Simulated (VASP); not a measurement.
# Au in VASP: single point with RPBE

Aim: the single point of Au with RPBE.

All numbers are computed with VASP 6.6.1; they aren't measurements. Logs are shortened: lines on timing, memory, paths and dates and some standing lists are left out, and cuts for length are marked.

### Step 1. The cell of the first run

The cell holds a single atom in a box, 1 atom: a = 14.000 Å, b = 14.400 Å, c = 14.800 Å, α = 90.00°, β = 90.00°, γ = 90.00°.

### Step 2. Single point, RPBE, collinear spin

Contents of INCAR:

```
PREC = Accurate
ENCUT = 400
EDIFF = 1E-6
ISMEAR = -1
SIGMA = 0.01
LREAL = False
LASPH = True
NELM = 200
ALGO = Normal
ISIF = 2
LWAVE = False
LCHARG = True
ISPIN = 2
MAGMOM = 3
LORBIT = 11
LMAXMIX = 4
GGA = RP
LELF = True
LVHAR = True
ISYM = 0
NBANDS = 16
GGA_COMPAT = False
```

Contents of KPOINTS:

```
regular mesh
0
Gamma
  1 1 1
```

Contents of POSCAR:

```
Au
1.0
   14.0000000000      0.0000000000      0.0000000000
    0.0000000000     14.4000000000      0.0000000000
    0.0000000000      0.0000000000     14.8000000000
Au
1
Direct
    0.5000000000      0.5000000000      0.5000000000
```

Potentials or basis: VASP PAW PBE potentials, release 64 (Au).

Command:

```
> cat potpaw_PBE.64/Au/POTCAR > POTCAR
> mpirun -np 1 vasp_gam > vasp.out
```

OUTCAR:

```text
PREC = Accurate
   ENCUT = 400
   EDIFF = 1E-6
   ISMEAR = -1
   LREAL = False
   LASPH = True
   NELM = 200
   ISIF = 2
   ISPIN = 2
   LORBIT = 11
   GGA = RP
   ISYM = 0

 ion  position               nearest neighbor table
   1  0.500  0.500  0.500-

IMPORTANT INFORMATION: All symmetrisations will be switched off!
NOSYMM: (Re-)initialisation of all symmetry stuff for point group C_1.

----------------------------------------------------------------------------------------

                                     Primitive cell

  volume of cell :    2983.6800

  direct lattice vectors                    reciprocal lattice vectors
    14.000000000  0.000000000  0.000000000     0.071428571  0.000000000  0.000000000
     0.000000000 14.400000000  0.000000000     0.000000000  0.069444444  0.000000000
     0.000000000  0.000000000 14.800000000     0.000000000  0.000000000  0.067567568

  length of vectors
    14.000000000 14.400000000 14.800000000     0.071428571  0.069444444  0.067567568

  position of ions in fractional coordinates (direct lattice)
     0.500000000  0.500000000  0.500000000

  ion indices of the primitive-cell ions
   primitive index   ion index
                 1           1

----------------------------------------------------------------------------------------

 KPOINTS: regular mesh

Automatic generation of k-mesh.
 Grid dimensions read from file:
 generate k-points for:    1    1    1

 Generating k-lattice:

  Cartesian coordinates                     Fractional coordinates (reciprocal lattice)
     0.071428571  0.000000000  0.000000000     1.000000000  0.000000000  0.000000000
     0.000000000  0.069444444  0.000000000     0.000000000  1.000000000  0.000000000
     0.000000000  0.000000000  0.067567568     0.000000000  0.000000000  1.000000000

  Length of vectors
     0.071428571  0.069444444  0.067567568

  Shift w.r.t. Gamma in fractional coordinates (k-lattice)
     0.000000000  0.000000000  0.000000000

 Subroutine IBZKPT returns following result:
 ===========================================

 Found      1 irreducible k-points:

 Following reciprocal coordinates:
            Coordinates               Weight
  0.000000  0.000000  0.000000      1.000000
   k-points           NKPTS =      1   k-points in BZ     NKDIM =      1   number of bands    NBANDS=     16
   number of dos      NEDOS =    301   number of ions     NIONS =      1
   total plane-waves  NPLWV = 903168
   dimension x,y,z NGX =    96 NGY =   96 NGZ =   98
   dimension x,y,z NGXF=   192 NGYF=  192 NGZF=  196
   ions per type =               1
   NGX,Y,Z   is equivalent  to a cutoff of  11.40, 11.08, 11.01 a.u.
   NGXF,Y,Z  is equivalent  to a cutoff of  22.80, 22.17, 22.02 a.u.
 SYSTEM =  unknown system
   PREC   = accura    normal or accurate (medium, high low for compatibility)
   ISTART =      0    job   : 0-new  1-cont  2-samecut
   ICHARG =      2    charge: 1-file 2-atom 10-const
   ISPIN  =      2    spin polarized calculation?
   LNONCOLLINEAR =      F non collinear calculations
   LSORBIT =      F    spin-orbit coupling
   LASPH  =      T    aspherical Exc in radial PAW
   ENCUT  =  400.0 eV  29.40 Ry    5.42 a.u.  22.83 23.48 24.14*2*pi/ulx,y,z
   NELM   =    200;   NELMIN=  2; NELMDL= -5     # of ELM steps
   EDIFF  = 0.1E-05   stopping-criterion for ELM
   LREAL  =      F    real-space projection
   EDIFFG = 0.1E-04   stopping-criterion for IOM
   NSW    =      0    number of steps for IOM
   IBRION =     -1    ionic relax: 0-MD 1-quasi-New 2-CG
   NFREE  =      0    steps in history (QN), initial steepest desc. (CG)
   ISIF   =      2    stress and relaxation
   ISYM   =      0    0-nonsym 1-usesym 2-fastsym
   POTIM  = 0.5000    time-step for ionic-motion
   TEBEG  =    0.0;   TEEND  =   0.0 temperature during run
   PSTRESS=    0.0 pullay stress
   NELECT =      11.0000    total number of electrons
   NUPDOWN=      -1.0000    fix difference up-down
   EMIN   =  10.00;   EMAX   =-10.00  energy-range for DOS
   EFERMI =   0.00;   METHOD = LEGACY
   ISMEAR =    -1;   SIGMA  =   0.01  broadening in eV -4-tet -1-fermi 0-gaus
   EFERMI_NEDOS =   21; number of points for ismear=-14 and -15
   IALGO  =     38    algorithm
   IMIX   =      4    mixing-type and parameters
     AMIX     =   0.40;   BMIX     =  1.00
     AMIX_MAG =   1.60;   BMIX_MAG =  1.00
  volume/ion in A,a.u.               =    2983.68     20134.87
  Fermi-wavevector in a.u.,A,eV,Ry     =   0.252904  0.477918  0.870232  0.063960
  Thomas-Fermi vector in A             =   1.072337
   LORBIT       =     11    0 simple, 1 ext, 2 COOP (PROOUT), +10 PAW based schemes
   GGA     = RP    functional components
   LHFCALC =     F    Hartree Fock is set to
   AEXX    =    0.0000 exact exchange contribution
   IVDW    =     0    specifies the selected vdW correction
   LEPSILON=     F    determine dielectric tensor
   LRPA    =     F    only Hartree local field effects (RPA)
 spin polarized calculation
  energy-cutoff  :      400.00
  volume of cell :     2983.68
 maximum number of plane-waves:     27122
 NGX is ok and might be reduce to    90

 number of electron      11.0000002 magnetization       0.9999986

 Free energy of the ion-electron system (eV)
  ---------------------------------------------------
  ext. energy  EPLUGINS =         0.00000000
  ---------------------------------------------------
  free energy    TOTEN  =        -0.19104955 eV

  energy without entropy =       -0.19104955  energy(sigma->0) =       -0.19104955

 E-fermi :  -5.6616     XC(G=0):  -0.3145

 val. band max:       -5.9069176861   @ k =   0.0000   0.0000   0.0000
 cond. band min:      -5.1717622564   @ k =   0.0000   0.0000   0.0000
 fundamental gap:      0.7351554297
 Fermi energy:        -5.6616227030

 spin component 1

 k-point     1 :       0.0000    0.0000    0.0000
  band No.  band energies     occupation
      1      -6.8421      1.00000
      2      -6.8421      1.00000
      3      -6.8421      1.00000
      4      -6.8421      1.00000
      5      -6.8421      1.00000
      6      -5.9069      1.00000
      7      -0.9054      0.00000
      8      -0.9040      0.00000
      9      -0.9022      0.00000
     10      -0.1270      0.00000
     11       0.6007      0.00000
     12       0.6293      0.00000
     13       0.6775      0.00000
     14       0.7906      0.00000
     15       0.8290      0.00000
     16       0.8696      0.00000
 Fermi energy:        -5.6616227030

 spin component 2

 k-point     1 :       0.0000    0.0000    0.0000
  band No.  band energies     occupation
      1      -6.5474      1.00000
      2      -6.5474      1.00000
      3      -6.5474      1.00000
      4      -6.5474      1.00000
      5      -6.5474      1.00000
      6      -5.1718      0.00000
      7      -0.3898      0.00000
      8      -0.3872      0.00000
      9      -0.3842      0.00000
     10       0.0279      0.00000
     11       0.7005      0.00000
     12       0.7363      0.00000
     13       0.8339      0.00000
     14       0.8643      0.00000
     15       0.9003      0.00000
     16       0.9408      0.00000

------------------------ aborting loop because EDIFF is reached ----------------------------------------

  FORCE on cell =-STRESS in cart. coord.  units (eV):
  Direction    XX          YY          ZZ          XY          YZ          ZX
  --------------------------------------------------------------------------------------
  -------------------------------------------------------------------------------------
  Total       -0.0152195     -0.0157346     -0.0160587      0.0000008      0.0000003      0.0000009
  in kB       -0.0081725     -0.0084492     -0.0086232      0.0000004      0.0000001      0.0000005
  external PRESSURE =      -0.0084150 kB  Pullay stress =       0.0000000 kB

 VOLUME and BASIS-vectors are now :
 -----------------------------------------------------------------------------
  energy-cutoff  :      400.00
  volume of cell :     2983.68
      direct lattice vectors                 reciprocal lattice vectors
    14.000000000  0.000000000  0.000000000     0.071428571  0.000000000  0.000000000
     0.000000000 14.400000000  0.000000000     0.000000000  0.069444444  0.000000000
     0.000000000  0.000000000 14.800000000     0.000000000  0.000000000  0.067567568

 POSITION                                       TOTAL-FORCE (eV/Angst)
 -----------------------------------------------------------------------------------
      7.00000      7.20000      7.40000        -0.000000     -0.000000     -0.000000
 -----------------------------------------------------------------------------------
    total drift:                               -0.000000     -0.000000     -0.000000

  FREE ENERGIE OF THE ION-ELECTRON SYSTEM (eV)
  ---------------------------------------------------
  free  energy   TOTEN  =        -0.1910495544 eV

  energy  without entropy=       -0.1910495544  energy(sigma->0) =       -0.19104955

 total charge

# of ion       s       p       d       tot
------------------------------------------
    1        0.467   0.000   9.039   9.506

 magnetization (x)

# of ion       s       p       d       tot
------------------------------------------
    1        0.467   0.000  -0.025   0.442
```

It took 6.2 min on 1 thread of Intel Xeon 8481C, shared host; peak memory 2 GiB.

Results:

| Item | Value |
| --- | --- |
| Free energy | -0.1910 eV |
| Pressure | 0.0 GPa |
| Band gap on the k mesh | 0.74 eV |
| Net moment | 1.00 μB per cell |
| Site moments | Au +0.44 μB |
| Valence electrons inside the program's atomic spheres | Au 9.51 |

Caveat: the PAW data sets were made with another functional, which shifts forces and pressure a little; spin-orbit coupling is left out, which moves the levels of the heavy elements.
